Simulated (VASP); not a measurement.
# Ag in VASP: a series of runs

The runs below take Ag through single point, with LDA.

Program: VASP 6.6.1. These are calculated values, not measurements. Logs are shortened: lines on timing, memory, paths and dates and some standing lists are left out, and cuts for length are marked.

### Step 1. The cell of the first run

The cell holds a slab with vacuum, 5 atoms: a = 2.830 Å, b = 4.002 Å, c = 21.660 Å, α = 90.00°, β = 90.00°, γ = 90.00°.

### Step 2. Single point, LDA

INCAR reads:

```
ALGO     = Normal         # electronic algorithm
DIPOL    = 0.5 0.5 0.500
EDIFF    = 1E-7           # SCF threshold, eV
ENCUT    = 520            # plane-wave cutoff, eV
IDIPOL   = 3            
ISIF     = 2              # what is computed and relaxed
ISMEAR   = -1             # smearing method
LASPH    = T              # aspherical terms in the spheres
LCHARG   = F              # write CHGCAR
LDIPOL   = T            
LREAL    = F              # projectors in reciprocal space
LWAVE    = F              # write WAVECAR
NBANDS   = 36             # bands
NELM     = 100            # most SCF steps
PREC     = Accurate       # precision mode
SIGMA    = 0.05           # smearing width, eV
```

KPOINTS reads:

```
k-points
0
Gamma
  13 9 1
```

POSCAR reads:

```
Ag
1.0
    2.8298474681      0.0000000000      0.0000000000
    0.0000000000      4.0020086688      0.0000000000
    0.0000000000      0.0000000000     21.6597000000
Ag
5
Direct
    0.0000000000      0.0000000000      0.3693496463
    0.5000000000      0.5000000000      0.4346748230
    0.0000000000      0.0000000000      0.5000000000
    0.5000000000      0.5000000000      0.5653251770
    0.0000000000      0.0000000000      0.6306503537
```

Potentials or basis: VASP PAW LDA potentials, release 64 (Ag).

On the command line:

```sh
> cat potpaw_LDA.64/Ag/POTCAR > POTCAR
> mpirun -np 1 vasp_std > vasp.out
```

OUTCAR:

```text
EDIFF = 1E-7
   ENCUT = 520
   ISIF = 2
   ISMEAR = -1
   LASPH = T
   LREAL = F
   NELM = 100
   PREC = Accurate

 ion  position               nearest neighbor table
   1  0.000  0.000  0.369-   2 2.83   2 2.83   2 2.83   2 2.83   3 2.83
   2  0.500  0.500  0.435-   1 2.83   1 2.83   1 2.83   1 2.83   3 2.83   3 2.83   3 2.83   3 2.83
                             4 2.83
   3  0.000  0.000  0.500-   1 2.83   5 2.83   4 2.83   2 2.83   2 2.83   4 2.83   2 2.83   4 2.83
                             2 2.83   4 2.83
   4  0.500  0.500  0.565-   5 2.83   5 2.83   5 2.83   5 2.83   3 2.83   3 2.83   3 2.83   3 2.83
                             2 2.83
   5  0.000  0.000  0.631-   4 2.83   4 2.83   4 2.83   4 2.83   3 2.83

  LATTYP: Found a simple orthorhombic cell.
 ALAT       =     2.8298474681
 B/A-ratio  =     1.4142135624
 C/A-ratio  =     7.6540167780

  Lattice vectors:

 A1 = (   2.8298474681,   0.0000000000,   0.0000000000)
 A2 = (   0.0000000000,   4.0020086688,   0.0000000000)
 A3 = (   0.0000000000,   0.0000000000,  21.6597000000)

Analysis of symmetry for initial positions (statically):
=====================================================================
 Subroutine PRICEL returns:
 Original cell was already a primitive cell.

 Routine SETGRP: Setting up the symmetry group for a
 simple orthorhombic supercell.

 Subroutine GETGRP returns: Found  8 space group operations
 (whereof  8 operations were pure point group operations)
 out of a pool of  8 trial point group operations.

The static configuration has the point symmetry D_2h.

Analysis of symmetry for dynamics (positions and initial velocities):
=====================================================================
 Subroutine PRICEL returns:
 Original cell was already a primitive cell.

 Routine SETGRP: Setting up the symmetry group for a
 simple orthorhombic supercell.

 Subroutine GETGRP returns: Found  8 space group operations
 (whereof  8 operations were pure point group operations)
 out of a pool of  8 trial point group operations.

The dynamic configuration has the point symmetry D_2h.

 Subroutine INISYM returns: Found  8 space group operations
 (whereof  8 operations are pure point group operations),
 and found     1 'primitive' translations

----------------------------------------------------------------------------------------

                                     Primitive cell

  volume of cell :     245.2977

  direct lattice vectors                    reciprocal lattice vectors
     2.829847468  0.000000000  0.000000000     0.353375937  0.000000000  0.000000000
     0.000000000  4.002008669  0.000000000     0.000000000  0.249874521  0.000000000
     0.000000000  0.000000000 21.659700000     0.000000000  0.000000000  0.046168691

  length of vectors
     2.829847468  4.002008669 21.659700000     0.353375937  0.249874521  0.046168691

  position of ions in fractional coordinates (direct lattice)
     0.000000000  0.000000000  0.369349646
     0.500000000  0.500000000  0.434674823
     0.000000000  0.000000000  0.500000000
     0.500000000  0.500000000  0.565325177
     0.000000000  0.000000000  0.630650354

  ion indices of the primitive-cell ions
   primitive index   ion index
                 1           1
                 2           2
                 3           3
                 4           4
                 5           5

----------------------------------------------------------------------------------------

 KPOINTS: k-points

Automatic generation of k-mesh.
 Grid dimensions read from file:
 generate k-points for:   13    9    1

 Generating k-lattice:

  Cartesian coordinates                     Fractional coordinates (reciprocal lattice)
     0.027182764  0.000000000  0.000000000     0.076923077  0.000000000  0.000000000
     0.000000000  0.027763836  0.000000000     0.000000000  0.111111111  0.000000000
     0.000000000  0.000000000  0.046168691     0.000000000  0.000000000  1.000000000

  Length of vectors
     0.027182764  0.027763836  0.046168691

  Shift w.r.t. Gamma in fractional coordinates (k-lattice)
     0.000000000  0.000000000  0.000000000

 Subroutine IBZKPT returns following result:
 ===========================================

 Found     35 irreducible k-points:

 Following reciprocal coordinates:
            Coordinates               Weight
  0.000000  0.000000  0.000000      1.000000
  0.076923  0.000000  0.000000      2.000000
  0.153846  0.000000  0.000000      2.000000
  0.230769  0.000000  0.000000      2.000000
  0.307692  0.000000  0.000000      2.000000
  0.384615  0.000000  0.000000      2.000000
[... 16 lines left out ...]
  0.076923  0.333333  0.000000      4.000000
  0.153846  0.333333  0.000000      4.000000
 [... further k-points ...]
   k-points           NKPTS =     35   k-points in BZ     NKDIM =     35   number of bands    NBANDS=     36
   number of dos      NEDOS =    301   number of ions     NIONS =      5
   total plane-waves  NPLWV = 116640
   dimension x,y,z NGX =    24 NGY =   30 NGZ =  162
   dimension x,y,z NGXF=    48 NGYF=   60 NGZF=  324
   ions per type =               5
   NGX,Y,Z   is equivalent  to a cutoff of  14.10, 12.46, 12.43 a.u.
   NGXF,Y,Z  is equivalent  to a cutoff of  28.20, 24.92, 24.87 a.u.
 SYSTEM =  unknown system
   PREC   = accura    normal or accurate (medium, high low for compatibility)
   ISTART =      0    job   : 0-new  1-cont  2-samecut
   ICHARG =      2    charge: 1-file 2-atom 10-const
   ISPIN  =      1    spin polarized calculation?
   LNONCOLLINEAR =      F non collinear calculations
   LSORBIT =      F    spin-orbit coupling
   LASPH  =      T    aspherical Exc in radial PAW
   ENCUT  =  520.0 eV  38.22 Ry    6.18 a.u.   5.26  7.44 40.27*2*pi/ulx,y,z
   NELM   =    100;   NELMIN=  2; NELMDL= -5     # of ELM steps
   EDIFF  = 0.1E-06   stopping-criterion for ELM
   LREAL  =      F    real-space projection
   EDIFFG = 0.1E-05   stopping-criterion for IOM
   NSW    =      0    number of steps for IOM
   IBRION =     -1    ionic relax: 0-MD 1-quasi-New 2-CG
   NFREE  =      0    steps in history (QN), initial steepest desc. (CG)
   ISIF   =      2    stress and relaxation
   ISYM   =      2    0-nonsym 1-usesym 2-fastsym
   POTIM  = 0.5000    time-step for ionic-motion
   TEBEG  =    0.0;   TEEND  =   0.0 temperature during run
   PSTRESS=    0.0 pullay stress
   NELECT =      55.0000    total number of electrons
   NUPDOWN=      -1.0000    fix difference up-down
   EMIN   =  10.00;   EMAX   =-10.00  energy-range for DOS
   EFERMI =   0.00;   METHOD = LEGACY
   ISMEAR =    -1;   SIGMA  =   0.05  broadening in eV -4-tet -1-fermi 0-gaus
   EFERMI_NEDOS =   21; number of points for ismear=-14 and -15
   IALGO  =     38    algorithm
   IMIX   =      4    mixing-type and parameters
     AMIX     =   0.40;   BMIX     =  1.00
     AMIX_MAG =   1.60;   BMIX_MAG =  1.00
  volume/ion in A,a.u.               =      49.06       331.07
  Fermi-wavevector in a.u.,A,eV,Ry     =   0.994561  1.879447 13.458212  0.989151
  Thomas-Fermi vector in A             =   2.126520
   LORBIT       =      0    0 simple, 1 ext, 2 COOP (PROOUT), +10 PAW based schemes
   GGA     = CA    functional components
   LHFCALC =     F    Hartree Fock is set to
   AEXX    =    0.0000 exact exchange contribution
   IVDW    =     0    specifies the selected vdW correction
   LEPSILON=     F    determine dielectric tensor
   LRPA    =     F    only Hartree local field effects (RPA)
 non-spin polarized calculation
  energy-cutoff  :      520.00
  volume of cell :      245.30
 maximum number of plane-waves:      6636
 NGX is ok and might be reduce to    24

 number of electron      54.9999990 magnetization

 dipolmoment           0.000000      0.000000      0.000000 electrons x Angstroem

 Free energy of the ion-electron system (eV)
  ---------------------------------------------------
  ext. energy  EPLUGINS =         0.00000000
  ---------------------------------------------------
  free energy    TOTEN  =       -16.95513286 eV

  energy without entropy =      -16.93823836  energy(sigma->0) =      -16.94668561

 E-fermi :  -0.0869     XC(G=0):  -5.1583

 val. band max:       -0.0885185396   @ k =   0.4615   0.0000   0.0000
 cond. band min:      -0.0503335401   @ k =   0.3077   0.1111   0.0000
 fundamental gap:      0.0381849995
 Fermi energy:        -0.0868951735

 k-point     1 :       0.0000    0.0000    0.0000
  band No.  band energies     occupation
      1      -7.7468      2.00000
      2      -6.6771      2.00000
      3      -6.3622      2.00000
      4      -6.2615      2.00000
      5      -6.0338      2.00000
      6      -5.5248      2.00000
[... 28 lines left out ...]
     35       6.0397      0.00000
     36       6.2931      0.00000

 k-point     2 :       0.0769    0.0000    0.0000
  band No.  band energies     occupation
      1      -7.6219      2.00000
      2      -6.5889      2.00000
      3      -6.3203      2.00000
      4      -6.1705      2.00000
      5      -5.9568      2.00000
      6      -5.4432      2.00000
[... 28 lines left out ...]
     35       6.1571      0.00000
     36       6.4142      0.00000

 k-point     3 :       0.1538    0.0000    0.0000
  band No.  band energies     occupation
      1      -7.2733      2.00000
      2      -6.3798      2.00000
      3      -6.1729      2.00000
      4      -6.0810      2.00000
      5      -5.6889      2.00000
      6      -5.6812      2.00000
[... 28 lines left out ...]
     35       6.5005      0.00000
     36       6.7638      0.00000
[... 742 lines left out ...]
 k-point    23 :       0.0769    0.3333    0.0000
  band No.  band energies     occupation
      1      -6.7767      2.00000
      2      -6.5056      2.00000
      3      -6.3353      2.00000
      4      -6.0476      2.00000
      5      -5.7699      2.00000
      6      -5.7401      2.00000
[... 28 lines left out ...]
     35       5.8656      0.00000
     36       6.2871      0.00000

 k-point    24 :       0.1538    0.3333    0.0000
  band No.  band energies     occupation
      1      -6.4896      2.00000
      2      -6.2681      2.00000
      3      -6.0900      2.00000
      4      -5.8847      2.00000
      5      -5.7439      2.00000
      6      -5.4984      2.00000
[... 28 lines left out ...]
     35       6.1867      0.00000
     36       6.5334      0.00000

 [... further k-points ...]

------------------------ aborting loop because EDIFF is reached ----------------------------------------

 vacuum level on the upper side and lower side of the slab       (xc-potential included)        -0.056        -0.056

  FORCE on cell =-STRESS in cart. coord.  units (eV):
  Direction    XX          YY          ZZ          XY          YZ          ZX
  --------------------------------------------------------------------------------------
  -------------------------------------------------------------------------------------
  Total       -2.9073028     -2.9097632     -1.0636663      0.0000000      0.0000000      0.0000000
  in kB      -18.9892299    -19.0053005     -6.9474028      0.0000000      0.0000000      0.0000000
  external PRESSURE =     -14.9806444 kB  Pullay stress =       0.0000000 kB

 VOLUME and BASIS-vectors are now :
 -----------------------------------------------------------------------------
  energy-cutoff  :      520.00
  volume of cell :      245.30
      direct lattice vectors                 reciprocal lattice vectors
     2.829847468  0.000000000  0.000000000     0.353375937  0.000000000  0.000000000
     0.000000000  4.002008669  0.000000000     0.000000000  0.249874521  0.000000000
     0.000000000  0.000000000 21.659700000     0.000000000  0.000000000  0.046168691

 POSITION                                       TOTAL-FORCE (eV/Angst)
 -----------------------------------------------------------------------------------
      0.00000      0.00000      8.00000        -0.000000     -0.000000      0.358725
      1.41492      2.00100      9.41493         0.000000     -0.000000     -0.357209
      0.00000      0.00000     10.82985         0.000000     -0.000000      0.000000
      1.41492      2.00100     12.24477         0.000000      0.000000      0.357209
      0.00000      0.00000     13.65970         0.000000     -0.000000     -0.358725
 -----------------------------------------------------------------------------------
    total drift:                                0.000000      0.000000      0.000000

  FREE ENERGIE OF THE ION-ELECTRON SYSTEM (eV)
  ---------------------------------------------------
  free  energy   TOTEN  =       -16.9551328552 eV

  energy  without entropy=      -16.9382383566  energy(sigma->0) =      -16.94668561

 vacuum level on the upper side and lower side of the slab         4.420         4.420
```

It took 6.4 min on 1 thread of AMD EPYC 7R13 (Zen 3), shared host; peak memory 0.37 GiB.

Results:

| Item | Value |
| --- | --- |
| Free energy | -16.9551 eV |
| Largest force | 0.359 eV/Å |
| Band gap on the k mesh | zero (an odd number of electrons rules out a gap without spin polarisation) |

Forces in eV/Å, atoms in the order of the input:
```
Ag   0.000  0.000  0.359
Ag   0.000  0.000 -0.357
Ag   0.000  0.000  0.000
Ag   0.000  0.000  0.357
Ag   0.000  0.000 -0.359
```

### Step 3. Single point, LDA

INCAR reads:

```
SYSTEM = Ag
PREC = Accurate ; ENCUT = 520
EDIFF = 1E-6 ; ISMEAR = -1
SIGMA = 0.05 ; LREAL = .FALSE.
LASPH = .TRUE. ; NELM = 80
ALGO = Normal ; ISIF = 2
LWAVE = .FALSE. ; LCHARG = .FALSE.
LDIPOL = .TRUE. ; IDIPOL = 3
DIPOL = 0.5 0.5 0.500 ; NBANDS = 36
```

KPOINTS reads:

```
Automatic mesh
0
G
  13 9 1
  0 0 0
```

POSCAR reads:

```
Ag
1.0
    2.8298474681      0.0000000000      0.0000000000
    0.0000000000      4.0020086688      0.0000000000
    0.0000000000      0.0000000000     21.6597000000
Ag
5
Direct
    0.0000000000      0.0000000000      0.3730374318
    0.5000000000      0.5000000000      0.4328805153
    0.0000000000      0.0000000000      0.5000000003
    0.5000000000      0.5000000000      0.5671194847
    0.0000000000      0.0000000000      0.6269625679
```

Potentials or basis: VASP PAW LDA potentials, release 64 (Ag).

On the command line:

```sh
> cat potpaw_LDA.64/Ag/POTCAR > POTCAR
> mpirun -np 1 vasp_std > vasp.out
```

Run time: 5.4 min. Hardware: 1 thread of AMD EPYC 7R13 (Zen 3), shared host; peak memory 0.37 GiB.

It converged, with:

```
Free energy            : -16.9979 eV
Largest force          : 0.013 eV/Å
Band gap on the k mesh : zero (an odd number of electrons rules out a gap without spin polarisation)
```

Forces on the atoms (eV/Å):
```
Ag   0.000  0.000 -0.013
Ag   0.000  0.000 -0.002
Ag   0.000  0.000  0.000
Ag   0.000  0.000  0.002
Ag   0.000  0.000  0.013
```

Levels at points of the mesh, in eV from the Fermi level:
```csv
k point,band 24,band 25,band 26,band 27,band 28,band 29,band 30,band 31,band 32,band 33
"(0.00, 0.00, 0.00)",-3.16,-3.10,-2.95,-2.74,-1.53,0.70,2.55,3.28,4.60,4.70
```

The gap in the log of VASP goes by the Fermi energy; the results here count the filled bands.